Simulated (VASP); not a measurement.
# Mo3H (P1) in VASP: single point with PBE

Aim: the single point of Mo3H with PBE.

Program: VASP 6.6.1. These are calculated values, not measurements. Logs are shortened: lines on timing, memory, paths and dates and some standing lists are left out, and cuts for length are marked.

## Step 1: The cell of the first run

The typed cell holds 8 atoms: a = 4.817 Å, b = 4.817 Å, c = 4.817 Å, α = 90.00°, β = 90.00°, γ = 90.00°.

## Step 2: Single point, PBE

File INCAR:

```
SYSTEM = Mo3H
ALGO     = Normal         ! electronic algorithm
EDIFF    = 1E-6           ! SCF threshold, eV
ENCUT    = 400            ! plane-wave cutoff, eV
GGA      = PE             ! functional
GGA_COMPAT= .False.      
ISIF     = 2              ! what is computed and relaxed
ISMEAR   = -1             ! smearing method
LASPH    = .True.         ! aspherical terms in the spheres
LCHARG   = .True.         ! write CHGCAR
LELF     = .True.         ! ELF
LREAL    = .False.        ! projectors in reciprocal space
LVHAR    = .True.       
LWAVE    = .False.        ! write WAVECAR
NBANDS   = 53             ! bands
NELM     = 120            ! most SCF steps
PREC     = Accurate       ! precision mode
SIGMA    = 0.05           ! smearing width, eV
```

File KPOINTS:

```
k-points
0
Gamma
  3 3 3
  0 0 0
```

File POSCAR:

```
Mo3H
1.0
    4.8169700000      0.0000000000      0.0000000000
    0.0000000000      4.8169700000      0.0000000000
    0.0000000000      0.0000000000      4.8169700000
Mo H
6 2
Direct
    0.2482201467      0.0013865563      0.5018503333
    0.4998077630      0.7503490784     -0.0002514029
    0.7493671333     -0.0013655887      0.4988887205
    0.4975407777      0.2486372139      0.0005507612
    0.0005775415      0.5007994652      0.7486687690
    0.0043195204      0.5004841218      0.2501805077
    0.0127569821     -0.0169116685     -0.0072796800
    0.5077764653      0.4965042340      0.4839174834
```

Potentials or basis: VASP PAW PBE potentials, release 64 (Mo_sv, H).

Run with:

```sh
$ cat potpaw_PBE.64/Mo_sv/POTCAR potpaw_PBE.64/H/POTCAR > POTCAR
$ mpirun -np 1 vasp_std > vasp.out
```

OUTCAR:

```text
SYSTEM = Mo3H
   EDIFF = 1E-6
   ENCUT = 400
   GGA = PE
   ISIF = 2
   ISMEAR = -1
   LASPH = .True.
   LREAL = .False.
   NELM = 120
   PREC = Accurate

 ion  position               nearest neighbor table
   1  0.248  0.001  0.502-   3 2.40   3 2.41   5 2.94   6 2.94   4 2.94   5 2.94   6 2.94   2 2.95
                             4 2.95   2 2.96
   2  0.500  0.750  1.000-   4 2.40   4 2.42   6 2.93   3 2.94   1 2.95   5 2.95   3 2.95   5 2.95
                             1 2.96   6 2.97
   3  0.749  0.999  0.499-   1 2.40   1 2.41   2 2.94   5 2.94   4 2.95   2 2.95   6 2.95   4 2.96
                             5 2.96   6 2.96
   4  0.498  0.249  0.001-   2 2.40   2 2.42   6 2.93   1 2.94   5 2.95   3 2.95   1 2.95   3 2.96
                             5 2.97   6 2.98
   5  0.001  0.501  0.749-   6 2.40   6 2.42   1 2.94   1 2.94   3 2.94   4 2.95   2 2.95   2 2.95
                             3 2.96   4 2.97
   6  0.004  0.500  0.250-   5 2.40   5 2.42   4 2.93   2 2.93   1 2.94   1 2.94   3 2.95   3 2.96
                             2 2.97   4 2.98
   7  0.013  0.983  0.993-
   8  0.508  0.497  0.484-

  LATTYP: Found a simple cubic cell.
 ALAT       =     4.8169700000

  Lattice vectors:

 A1 = (   4.8169700000,   0.0000000000,   0.0000000000)
 A2 = (   0.0000000000,   4.8169700000,   0.0000000000)
 A3 = (   0.0000000000,   0.0000000000,   4.8169700000)

Analysis of symmetry for initial positions (statically):
=====================================================================
 Subroutine PRICEL returns:
 Original cell was already a primitive cell.

 Routine SETGRP: Setting up the symmetry group for a
 simple cubic supercell.

 Subroutine GETGRP returns: Found  1 space group operations
 (whereof  1 operations were pure point group operations)
 out of a pool of 48 trial point group operations.

The static configuration has the point symmetry C_1 .

Analysis of symmetry for dynamics (positions and initial velocities):
=====================================================================
 Subroutine PRICEL returns:
 Original cell was already a primitive cell.

 Routine SETGRP: Setting up the symmetry group for a
 simple cubic supercell.

 Subroutine GETGRP returns: Found  1 space group operations
 (whereof  1 operations were pure point group operations)
 out of a pool of 48 trial point group operations.

The dynamic configuration has the point symmetry C_1 .

 Subroutine INISYM returns: Found  1 space group operations
 (whereof  1 operations are pure point group operations),
 and found     1 'primitive' translations

----------------------------------------------------------------------------------------

                                     Primitive cell

  volume of cell :     111.7691

  direct lattice vectors                    reciprocal lattice vectors
     4.816970000  0.000000000  0.000000000     0.207599383  0.000000000  0.000000000
     0.000000000  4.816970000  0.000000000     0.000000000  0.207599383  0.000000000
     0.000000000  0.000000000  4.816970000     0.000000000  0.000000000  0.207599383

  length of vectors
     4.816970000  4.816970000  4.816970000     0.207599383  0.207599383  0.207599383

  position of ions in fractional coordinates (direct lattice)
     0.248220147  0.001386556  0.501850333
     0.499807763  0.750349078  0.999748597
     0.749367133  0.998634411  0.498888720
     0.497540778  0.248637214  0.000550761
     0.000577542  0.500799465  0.748668769
     0.004319520  0.500484122  0.250180508
     0.012756982  0.983088331  0.992720320
     0.507776465  0.496504234  0.483917483

  ion indices of the primitive-cell ions
   primitive index   ion index
                 1           1
                 2           2
                 3           3
                 4           4
                 5           5
                 6           6
                 7           7
                 8           8

----------------------------------------------------------------------------------------

 KPOINTS: k-points

Automatic generation of k-mesh.
 Grid dimensions read from file:
 generate k-points for:    3    3    3

 Generating k-lattice:

  Cartesian coordinates                     Fractional coordinates (reciprocal lattice)
     0.069199794  0.000000000  0.000000000     0.333333333  0.000000000  0.000000000
     0.000000000  0.069199794  0.000000000     0.000000000  0.333333333  0.000000000
     0.000000000  0.000000000  0.069199794     0.000000000  0.000000000  0.333333333

  Length of vectors
     0.069199794  0.069199794  0.069199794

  Shift w.r.t. Gamma in fractional coordinates (k-lattice)
     0.000000000  0.000000000  0.000000000

 Subroutine IBZKPT returns following result:
 ===========================================

 Found     14 irreducible k-points:

 Following reciprocal coordinates:
            Coordinates               Weight
  0.000000  0.000000  0.000000      1.000000
  0.333333  0.000000  0.000000      2.000000
  0.000000  0.333333  0.000000      2.000000
  0.000000  0.000000  0.333333      2.000000
  0.333333  0.333333  0.000000      2.000000
  0.000000  0.333333  0.333333      2.000000
  0.333333  0.000000  0.333333      2.000000
 -0.333333  0.333333  0.000000      2.000000
 -0.333333  0.000000  0.333333      2.000000
  0.000000 -0.333333  0.333333      2.000000
  0.333333  0.333333  0.333333      2.000000
 -0.333333  0.333333  0.333333      2.000000
 -0.333333 -0.333333  0.333333      2.000000
  0.333333 -0.333333  0.333333      2.000000
   k-points           NKPTS =     14   k-points in BZ     NKDIM =     14   number of bands    NBANDS=     53
   number of dos      NEDOS =    301   number of ions     NIONS =      8
   total plane-waves  NPLWV =  32768
   dimension x,y,z NGX =    32 NGY =   32 NGZ =   32
   dimension x,y,z NGXF=    64 NGYF=   64 NGZF=   64
   ions per type =               6   2
   NGX,Y,Z   is equivalent  to a cutoff of  11.04, 11.04, 11.04 a.u.
   NGXF,Y,Z  is equivalent  to a cutoff of  22.09, 22.09, 22.09 a.u.
 SYSTEM =  Mo3H
   PREC   = accura    normal or accurate (medium, high low for compatibility)
   ISTART =      0    job   : 0-new  1-cont  2-samecut
   ICHARG =      2    charge: 1-file 2-atom 10-const
   ISPIN  =      1    spin polarized calculation?
   LNONCOLLINEAR =      F non collinear calculations
   LSORBIT =      F    spin-orbit coupling
   LASPH  =      T    aspherical Exc in radial PAW
   ENCUT  =  400.0 eV  29.40 Ry    5.42 a.u.   7.86  7.86  7.86*2*pi/ulx,y,z
   NELM   =    120;   NELMIN=  2; NELMDL= -5     # of ELM steps
   EDIFF  = 0.1E-05   stopping-criterion for ELM
   LREAL  =      F    real-space projection
   EDIFFG = 0.1E-04   stopping-criterion for IOM
   NSW    =      0    number of steps for IOM
   IBRION =     -1    ionic relax: 0-MD 1-quasi-New 2-CG
   NFREE  =      0    steps in history (QN), initial steepest desc. (CG)
   ISIF   =      2    stress and relaxation
   ISYM   =      2    0-nonsym 1-usesym 2-fastsym
   POTIM  = 0.5000    time-step for ionic-motion
   TEBEG  =    0.0;   TEEND  =   0.0 temperature during run
   PSTRESS=    0.0 pullay stress
   NELECT =      86.0000    total number of electrons
   NUPDOWN=      -1.0000    fix difference up-down
   EMIN   =  10.00;   EMAX   =-10.00  energy-range for DOS
   EFERMI =   0.00;   METHOD = LEGACY
   ISMEAR =    -1;   SIGMA  =   0.05  broadening in eV -4-tet -1-fermi 0-gaus
   EFERMI_NEDOS =   21; number of points for ismear=-14 and -15
   IALGO  =     38    algorithm
   IMIX   =      4    mixing-type and parameters
     AMIX     =   0.40;   BMIX     =  1.00
     AMIX_MAG =   1.60;   BMIX_MAG =  1.00
  volume/ion in A,a.u.               =      13.97        94.28
  Fermi-wavevector in a.u.,A,eV,Ry     =   1.500147  2.834866 30.619093  2.250440
  Thomas-Fermi vector in A             =   2.611685
   LORBIT       =      0    0 simple, 1 ext, 2 COOP (PROOUT), +10 PAW based schemes
   GGA     = PE    functional components
   LHFCALC =     F    Hartree Fock is set to
   AEXX    =    0.0000 exact exchange contribution
   IVDW    =     0    specifies the selected vdW correction
   LEPSILON=     F    determine dielectric tensor
   LRPA    =     F    only Hartree local field effects (RPA)
 non-spin polarized calculation
  energy-cutoff  :      400.00
  volume of cell :      111.77
 maximum number of plane-waves:      2040
   NGX = 15   NGY = 15   NGZ = 15

 number of electron      86.0000049 magnetization

 Free energy of the ion-electron system (eV)
  ---------------------------------------------------
  ext. energy  EPLUGINS =         0.00000000
  ---------------------------------------------------
  free energy    TOTEN  =       -66.51093734 eV

  energy without entropy =      -66.39505256  energy(sigma->0) =      -66.45299495

 E-fermi :   9.9832     XC(G=0): -12.5038

 val. band max:        9.9820928181   @ k =   0.3333  -0.3333   0.3333
 cond. band min:       9.9877660469   @ k =   0.3333   0.3333   0.3333
 fundamental gap:      0.0056732288
 Fermi energy:         9.9831571650

 k-point     1 :       0.0000    0.0000    0.0000
  band No.  band energies     occupation
      1     -50.8421      2.00000
      2     -50.7072      2.00000
      3     -50.7058      2.00000
      4     -50.3265      2.00000
      5     -50.3251      2.00000
      6     -50.3246      2.00000
[... 45 lines left out ...]
     52      13.6447      0.00000
     53      13.6688      0.00000

 k-point     2 :       0.3333    0.0000    0.0000
  band No.  band energies     occupation
      1     -50.7957      2.00000
      2     -50.7331      2.00000
      3     -50.6274      2.00000
      4     -50.4321      2.00000
      5     -50.3255      2.00000
      6     -50.3250      2.00000
[... 45 lines left out ...]
     52      13.4423      0.00000
     53      13.5509      0.00000
[... 614 lines left out ...]
     52      12.6463      0.00000
     53      12.7066      0.00000

 k-point    14 :       0.3333   -0.3333    0.3333
  band No.  band energies     occupation
      1     -50.6832      2.00000
      2     -50.6345      2.00000
      3     -50.6329      2.00000
      4     -50.4407      2.00000
      5     -50.4397      2.00000
      6     -50.4231      2.00000
[... 45 lines left out ...]
     52      12.6290      0.00000
     53      12.6805      0.00000

------------------------ aborting loop because EDIFF is reached ----------------------------------------

  FORCE on cell =-STRESS in cart. coord.  units (eV):
  Direction    XX          YY          ZZ          XY          YZ          ZX
  --------------------------------------------------------------------------------------
  -------------------------------------------------------------------------------------
  Total       -4.2111330     -4.3555702     -4.2499924     -0.1836673     -0.0190304     -0.0444130
  in kB      -60.3653490    -62.4358137    -60.9223865     -2.6328167     -0.2727951     -0.6366472
  external PRESSURE =     -61.2411831 kB  Pullay stress =       0.0000000 kB

 VOLUME and BASIS-vectors are now :
 -----------------------------------------------------------------------------
  energy-cutoff  :      400.00
  volume of cell :      111.77
      direct lattice vectors                 reciprocal lattice vectors
     4.816970000  0.000000000  0.000000000     0.207599383  0.000000000  0.000000000
     0.000000000  4.816970000  0.000000000     0.000000000  0.207599383  0.000000000
     0.000000000  0.000000000  4.816970000     0.000000000  0.000000000  0.207599383

 POSITION                                       TOTAL-FORCE (eV/Angst)
 -----------------------------------------------------------------------------------
      1.19567      0.00668      2.41740        -0.005746     -0.014679      0.029278
      2.40756      3.61441      4.81576        -0.074518      0.003698      0.086910
      3.60968      4.81039      2.40313        -0.042705      0.040033      0.025405
      2.39664      1.19768      0.00265         0.003234      0.078192      0.075023
      0.00278      2.41234      3.60632        -0.055969      0.082906      0.089879
      0.02081      2.41082      1.20511        -0.085799      0.076498      0.003051
      0.06145      4.73551      4.78190         0.193190     -0.245808     -0.084018
      2.44594      2.39165      2.33102         0.068313     -0.020841     -0.225529
 -----------------------------------------------------------------------------------
    total drift:                                0.000487     -0.000038      0.000101

  FREE ENERGIE OF THE ION-ELECTRON SYSTEM (eV)
  ---------------------------------------------------
  free  energy   TOTEN  =       -66.5109373397 eV

  energy  without entropy=      -66.3950525566  energy(sigma->0) =      -66.45299495
```

Wall time 39 s (1 thread of Intel Xeon 8481C, shared host); peak memory 0.19 GiB.

What came out:

```
Free energy            : -66.5109 eV
Pressure               : -6.1 GPa
Largest force          : 0.324 eV/Å
Band gap on the k mesh : zero (bands 43 and 44 overlap by 0.35 eV)
```

Forces in eV/Å, atoms in the order of the input:
```
Mo  -0.006 -0.015  0.029
Mo  -0.075  0.004  0.087
Mo  -0.043  0.040  0.025
Mo   0.003  0.078  0.075
Mo  -0.056  0.083  0.090
Mo  -0.086  0.076  0.003
H    0.193 -0.246 -0.084
H    0.068 -0.021 -0.226
```

Stress tensor (GPa, compression positive):
```
-6.04 -0.26 -0.06
-0.26 -6.24 -0.03
-0.06 -0.03 -6.09
```

Caveat: the k points lie up to 0.43 Å⁻¹ apart.
